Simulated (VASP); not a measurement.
# PbO2 (P4_2/mnm) in VASP: a series of runs

PbO2 is run at these levels: PBE; tasks: single point, relaxation of cell and atoms.

All numbers are computed with VASP 6.6.1; they aren't measurements. Logs are shortened: lines on timing, memory, paths and dates and some standing lists are left out, and cuts for length are marked.

## Step 1: The cell of the first run

It takes space group P4_2/mnm (No. 136, tetragonal). Conventional cell: a = 4.995 Å, b = 4.995 Å, c = 3.409 Å, α = 90.00°, β = 90.00°, γ = 90.00°. Within 2.9 Å of Pb (site symmetry mmm) lie 6 O at 2.17 to 2.18 Å. O (site symmetry m2m) has 3 Pb at 2.17 to 2.18 Å and 1 O at 2.72 Å within 2.9 Å.

## Step 2: Single point, PBE

Contents of INCAR:

```
ALGO     = Normal         # electronic algorithm
EDIFF    = 1E-6           # SCF threshold, eV
ENCUT    = 600            # plane-wave cutoff, eV
GGA      = PE             # functional
GGA_COMPAT= F            
ISIF     = 2              # what is computed and relaxed
ISMEAR   = 0              # smearing method
LASPH    = T              # aspherical terms in the spheres
LCHARG   = F              # write CHGCAR
LREAL    = F              # projectors in reciprocal space
LWAVE    = F              # write WAVECAR
NBANDS   = 35             # bands
NELM     = 120            # most SCF steps
PREC     = Accurate       # precision mode
SIGMA    = 0.1            # smearing width, eV
```

Contents of KPOINTS:

```
k-points
0
Gamma
  4 4 6
```

Contents of POSCAR:

```
PbO2
1.0
    4.9949598300      0.0000000000      0.0000000000
    0.0000000000      4.9949598300      0.0000000000
    0.0000000000      0.0000000000      3.4090008700
Pb O
2 4
Direct
    0.0000000000      0.0000000000      0.0000000000
    0.5000000000      0.5000000000      0.5000000000
    0.3074289600      0.3074289600      0.0000000000
    0.1925710400      0.8074289600      0.5000000000
    0.8074289600      0.1925710400      0.5000000000
    0.6925710400      0.6925710400      0.0000000000
```

Potentials or basis: VASP PAW PBE potentials, release 64 (Pb_d, O).

Launch:

```sh
$ cat potpaw_PBE.64/Pb_d/POTCAR potpaw_PBE.64/O/POTCAR > POTCAR
$ mpirun -np 1 vasp_std > vasp.out
```

OUTCAR:

```text
EDIFF = 1E-6
   ENCUT = 600
   GGA = PE
   ISIF = 2
   ISMEAR = 0
   LASPH = T
   LREAL = F
   NELM = 120
   PREC = Accurate

 ion  position               nearest neighbor table
   1  0.000  0.000  0.000-   3 2.17   6 2.17   5 2.18   4 2.18   4 2.18   5 2.18   2 3.92   2 3.92
                             2 3.92   2 3.92   2 3.92   2 3.92   2 3.92   2 3.92
   2  0.500  0.500  0.500-   4 2.17   5 2.17   3 2.18   6 2.18   3 2.18   6 2.18   1 3.92   1 3.92
                             1 3.92   1 3.92   1 3.92   1 3.92   1 3.92   1 3.92
   3  0.307  0.307  0.000-   1 2.17   2 2.18   2 2.18
   4  0.193  0.807  0.500-   2 2.17   1 2.18   1 2.18
   5  0.807  0.193  0.500-   2 2.17   1 2.18   1 2.18
   6  0.693  0.693  0.000-   1 2.17   2 2.18   2 2.18

  LATTYP: Found a simple tetragonal cell.
 ALAT       =     4.9949598300
 C/A-ratio  =     0.6824881453

  Lattice vectors:

 A1 = (   4.9949598300,   0.0000000000,   0.0000000000)
 A2 = (   0.0000000000,   4.9949598300,   0.0000000000)
 A3 = (   0.0000000000,   0.0000000000,   3.4090008700)

Analysis of symmetry for initial positions (statically):
=====================================================================
 Subroutine PRICEL returns:
 Original cell was already a primitive cell.

 Routine SETGRP: Setting up the symmetry group for a
 simple tetragonal supercell.

 Subroutine GETGRP returns: Found 16 space group operations
 (whereof  8 operations were pure point group operations)
 out of a pool of 16 trial point group operations.

The static configuration has the point symmetry D_2h.
 The point group associated with its full space group is D_4h.

Analysis of symmetry for dynamics (positions and initial velocities):
=====================================================================
 Subroutine PRICEL returns:
 Original cell was already a primitive cell.

 Routine SETGRP: Setting up the symmetry group for a
 simple tetragonal supercell.

 Subroutine GETGRP returns: Found 16 space group operations
 (whereof  8 operations were pure point group operations)
 out of a pool of 16 trial point group operations.

The dynamic configuration has the point symmetry D_2h.
 The point group associated with its full space group is D_4h.

 Subroutine INISYM returns: Found 16 space group operations
 (whereof  8 operations are pure point group operations),
 and found     1 'primitive' translations

[... 100 lines left out ...]
   NELM   =    120;   NELMIN=  2; NELMDL= -5     # of ELM steps
   EDIFF  = 0.1E-05   stopping-criterion for ELM
   LREAL  =      F    real-space projection
   EDIFFG = 0.1E-04   stopping-criterion for IOM
   NSW    =      0    number of steps for IOM
   IBRION =     -1    ionic relax: 0-MD 1-quasi-New 2-CG
   NFREE  =      0    steps in history (QN), initial steepest desc. (CG)
   ISIF   =      2    stress and relaxation
   ISYM   =      2    0-nonsym 1-usesym 2-fastsym
   POTIM  = 0.5000    time-step for ionic-motion
   TEBEG  =    0.0;   TEEND  =   0.0 temperature during run
   PSTRESS=    0.0 pullay stress
   NELECT =      52.0000    total number of electrons
   NUPDOWN=      -1.0000    fix difference up-down
   EMIN   =  10.00;   EMAX   =-10.00  energy-range for DOS
   EFERMI =   0.00;   METHOD = LEGACY
   ISMEAR =     0;   SIGMA  =   0.10  broadening in eV -4-tet -1-fermi 0-gaus
   EFERMI_NEDOS =   21; number of points for ismear=-14 and -15
   IALGO  =     38    algorithm
   IMIX   =      4    mixing-type and parameters
     AMIX     =   0.40;   BMIX     =  1.00
     AMIX_MAG =   1.60;   BMIX_MAG =  1.00
  volume/ion in A,a.u.               =      14.18        95.66
  Fermi-wavevector in a.u.,A,eV,Ry     =   1.389458  2.625696 26.267338  1.930595
  Thomas-Fermi vector in A             =   2.513487
   LORBIT       =      0    0 simple, 1 ext, 2 COOP (PROOUT), +10 PAW based schemes
   GGA     = PE    functional components
   LHFCALC =     F    Hartree Fock is set to
   AEXX    =    0.0000 exact exchange contribution
   IVDW    =     0    specifies the selected vdW correction
   LEPSILON=     F    determine dielectric tensor
   LRPA    =     F    only Hartree local field effects (RPA)
 non-spin polarized calculation
 Gauss-broadening in eV      SIGMA  =   0.10
  energy-cutoff  :      600.00
  volume of cell :       85.05
 maximum number of plane-waves:      2864
 NGX is ok and might be reduce to    40

 number of electron      52.0000009 magnetization

 Free energy of the ion-electron system (eV)
  ---------------------------------------------------
  ext. energy  EPLUGINS =         0.00000000
  ---------------------------------------------------
  free energy    TOTEN  =       -31.81037105 eV

  energy without entropy =      -31.80932816  energy(sigma->0) =      -31.80984961

 E-fermi :   4.2127     XC(G=0): -10.6053

 val. band max:        4.1009698598   @ k =   0.0000   0.0000   0.1667
 cond. band min:       4.2749038793   @ k =   0.0000   0.0000   0.0000
 fundamental gap:      0.1739340194
 Fermi energy:         4.2126871458

 k-point     1 :       0.0000    0.0000    0.0000
  band No.  band energies     occupation
      1     -14.0510      2.00000
      2     -13.9537      2.00000
      3     -12.3094      2.00000
      4     -12.3094      2.00000
      5     -11.3426      2.00000
      6     -11.1512      2.00000
[... 901 lines left out ...]
     34      14.0436      0.00000
     35      17.4457      0.00000

------------------------ aborting loop because EDIFF is reached ----------------------------------------

  FORCE on cell =-STRESS in cart. coord.  units (eV):
  Direction    XX          YY          ZZ          XY          YZ          ZX
  --------------------------------------------------------------------------------------
  -------------------------------------------------------------------------------------
  Total        2.8411485      2.8411485      3.5679595     -0.0000000      0.0000000      0.0000000
  in kB       53.5196665     53.5196665     67.2108506     -0.0000000      0.0000000      0.0000000
  external PRESSURE =      58.0833945 kB  Pullay stress =       0.0000000 kB

 VOLUME and BASIS-vectors are now :
 -----------------------------------------------------------------------------
  energy-cutoff  :      600.00
  volume of cell :       85.05
      direct lattice vectors                 reciprocal lattice vectors
     4.994959830  0.000000000  0.000000000     0.200201810  0.000000000  0.000000000
     0.000000000  4.994959830  0.000000000     0.000000000  0.200201810  0.000000000
     0.000000000  0.000000000  3.409000870     0.000000000  0.000000000  0.293341081

 POSITION                                       TOTAL-FORCE (eV/Angst)
 -----------------------------------------------------------------------------------
      0.00000      0.00000      0.00000        -0.000000     -0.000000      0.000000
      2.49748      2.49748      1.70450        -0.000000     -0.000000      0.000000
      1.53560      1.53560      0.00000        -0.036570     -0.036570     -0.000000
      0.96188      4.03308      1.70450         0.036570     -0.036570     -0.000000
      4.03308      0.96188      1.70450        -0.036570      0.036570      0.000000
      3.45936      3.45936      0.00000         0.036570      0.036570      0.000000
 -----------------------------------------------------------------------------------
    total drift:                               -0.000000      0.000000      0.000000

  FREE ENERGIE OF THE ION-ELECTRON SYSTEM (eV)
  ---------------------------------------------------
  free  energy   TOTEN  =       -31.8103710497 eV

  energy  without entropy=      -31.8093281633  energy(sigma->0) =      -31.80984961
```

OSZICAR:

```text
N       E                     dE             d eps       ncg     rms          rms(c)
DAV:   1     0.726004600964E+03    0.72600E+03   -0.28006E+04  1680   0.200E+03
DAV:   2     0.684393429705E+02   -0.65757E+03   -0.62431E+03  1791   0.538E+02
DAV:   3    -0.320117077827E+02   -0.10045E+03   -0.96661E+02  1995   0.221E+02
DAV:   4    -0.373771317486E+02   -0.53654E+01   -0.53114E+01  2165   0.524E+01
DAV:   5    -0.375604244260E+02   -0.18329E+00   -0.18306E+00  2226   0.100E+01    0.141E+01
DAV:   6    -0.318132231447E+02    0.57472E+01   -0.17919E+01  2517   0.509E+01    0.451E+00
DAV:   7    -0.318424720760E+02   -0.29249E-01   -0.17079E+00  1926   0.954E+00    0.278E+00
DAV:   8    -0.318363666138E+02    0.61055E-02   -0.37934E-01  2566   0.593E+00    0.118E+00
DAV:   9    -0.318087007411E+02    0.27666E-01   -0.78095E-02  2569   0.375E+00    0.126E-01
DAV:  10    -0.318104579518E+02   -0.17572E-02   -0.11068E-02  1855   0.563E-01    0.130E-01
DAV:  11    -0.318103875459E+02    0.70406E-04   -0.34500E-04  2641   0.210E-01    0.501E-02
DAV:  12    -0.318103731950E+02    0.14351E-04   -0.73527E-05  2304   0.551E-02    0.146E-02
DAV:  13    -0.318103710397E+02    0.21553E-05   -0.11007E-05  2138   0.383E-02    0.227E-03
DAV:  14    -0.318103710497E+02   -0.10034E-07   -0.16639E-06  1326   0.105E-02
   1 F= -.31810371E+02 E0= -.31809850E+02  d E =-.104289E-02
```

It took 2.1 min on 1 thread of Intel Xeon 8259CL, shared host; peak memory 0.24 GiB.

Results:

| Item | Value |
| --- | --- |
| Free energy | -31.8104 eV |
| Pressure | 5.8 GPa |
| Largest force | 0.052 eV/Å |
| Band gap on the k mesh | 0.17 eV (least direct gap 0.67 eV) |

Forces on the atoms (eV/Å):
```
Pb   0.000  0.000  0.000
Pb   0.000  0.000  0.000
O   -0.037 -0.037  0.000
O    0.037 -0.037  0.000
O   -0.037  0.037  0.000
O    0.037  0.037  0.000
```

Caveat: the cell stands under pressure; spin-orbit coupling is left out, which moves the levels of the heavy elements. A k mesh can miss the band edges.

## Step 3: Single point, PBE

This run uses another cell than the first one, of 14.75 Å³/atom.

Contents of INCAR:

```
SYSTEM = PbO2
PREC = Accurate
ENCUT = 600
EDIFF = 1E-6
ISMEAR = 0
SIGMA = 0.1
LREAL = .False.
LASPH = .True.
NELM = 120
ALGO = Normal
ISIF = 2
LWAVE = .False.
LCHARG = .False.
GGA = PE
NBANDS = 35
GGA_COMPAT = .False.
```

Contents of KPOINTS:

```
regular mesh
0
Gamma
  4 4 6
  0 0 0
```

Contents of POSCAR:

```
PbO2
1.0
    5.0657006430      0.0000000000      0.0000000000
    0.0000000000      5.0657006430      0.0000000000
    0.0000000000      0.0000000000      3.4492234420
Pb O
2 4
Direct
    0.0000000000      0.0000000000      0.0000000000
    0.5000000000      0.5000000000      0.5000000000
    0.3076632272      0.3076632272      0.0000000000
    0.1923367728      0.8076632272      0.5000000000
    0.8076632272      0.1923367728      0.5000000000
    0.6923367728      0.6923367728      0.0000000000
```

Potentials or basis: VASP PAW PBE potentials, release 64 (Pb_d, O).

Launch:

```sh
$ cat potpaw_PBE.64/Pb_d/POTCAR potpaw_PBE.64/O/POTCAR > POTCAR
$ mpirun -np 1 vasp_std > vasp.out
```

Wall time 2.1 min (1 thread of Intel Xeon 8259CL, shared host); peak memory 0.24 GiB.

The run converged. Its results:

```
Free energy            : -31.8807 eV
Pressure               : 0.4 GPa
Largest force          : 0.019 eV/Å
Band gap on the k mesh : 0.16 eV (least direct gap 0.52 eV)
```

Forces in eV/Å, atoms in the order of the input:
```
Pb   0.000  0.000  0.000
Pb   0.000  0.000  0.000
O    0.013  0.013  0.000
O   -0.013  0.013  0.000
O    0.013 -0.013  0.000
O   -0.013 -0.013  0.000
```

Stress tensor (GPa, compression positive):
```
0.41 0.00 0.00
0.00 0.41 0.00
0.00 0.00 0.23
```

Levels at points of the mesh, in eV from the valence-band top:
| k point | band 22 | band 23 | band 24 | band 25 | band 26 | band 27 | band 28 | band 29 | band 30 | band 31 |
| --- | --- | --- | --- | --- | --- | --- | --- | --- | --- | --- |
| (0.00, 0.00, 0.00) | -0.68 | -0.57 | -0.57 | -0.48 | -0.48 | 0.16 | 3.96 | 5.81 | 5.81 | 9.62 |
| (0.50, 0.00, 0.00) | -1.20 | -0.60 | -0.60 | -0.29 | -0.29 | 2.17 | 2.17 | 6.40 | 6.40 | 9.48 |
| (0.50, 0.50, 0.00) | -1.40 | -0.62 | -0.62 | -0.38 | -0.38 | 2.56 | 2.56 | 6.60 | 6.60 | 9.84 |
| (0.00, 0.00, 0.50) | -1.89 | -0.95 | -0.95 | -0.66 | -0.66 | 3.47 | 3.47 | 8.69 | 8.69 | 9.50 |
| (0.50, 0.00, 0.50) | -0.95 | -0.64 | -0.64 | -0.19 | -0.19 | 3.75 | 3.75 | 7.12 | 7.12 | 9.72 |
| (0.50, 0.50, 0.50) | -1.83 | -0.56 | -0.56 | -0.41 | -0.41 | 2.61 | 2.61 | 8.22 | 8.22 | 9.52 |

Caveat: spin-orbit coupling is left out, which moves the levels of the heavy elements.

[end of part 1 of 2]
